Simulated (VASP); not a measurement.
Crystal: CdTe.

```
Cd Te
1.0
     0.00000    3.28211    3.28211
     3.28211    0.00000    3.28211
     3.28211    3.28211    0.00000
Cd Te
1 1
Direct
  0.00000 0.00000 0.00000
  0.75000 0.75000 0.75000
```

```yaml
Program: VASP 6.6.1
Task: relaxation of cell and atoms
Functional: RPBE
Potentials_or_basis: VASP PAW PBE potentials, release 64 (Cd, Te)
Cutoff: 500 eV
k_mesh: 6 × 6 × 6
Occupations: gaussian, width 0.02 eV
Spin: no spin polarisation
```

At the start: pressure 2.6 GPa; volume 35.36 Å³/atom.

Q: Where does the relaxation end?

A: Over 3 steps the energy falls by 20.1 meV/atom and the volume is 37.98 Å³/atom (+7.4 %); space group F-43m (No. 216, to 0.1 Å) before and after.

Step by step:
```csv
step,energy change (eV),largest force (eV/Å),pressure (GPa),volume (Å³)
1,0.0000,0.0000,2.62,70.71
2,-0.0394,0.0000,-0.32,76.79
3,-0.0402,0.0000,0.01,75.96
```

Final structure:
```xyz
2
Lattice="0.0000 3.3614 3.3614 3.3614 0.0000 3.3614 3.3614 3.3614 0.0000" Properties=species:S:1:pos:R:3 pbc="T T T"
Cd    0.0000    0.0000    0.0000
Te    5.0421    5.0421    5.0421
```

Caveat: the PAW data sets were made with another functional, which shifts forces and pressure a little.

Cost: the RPBE cell relaxation behind this (2 atoms in its input) took 68 s on one MPI rank of Intel Xeon 8481C. Command: `mpirun -np 1 vasp_std > vasp.out`. The host was shared, so the time is rough.
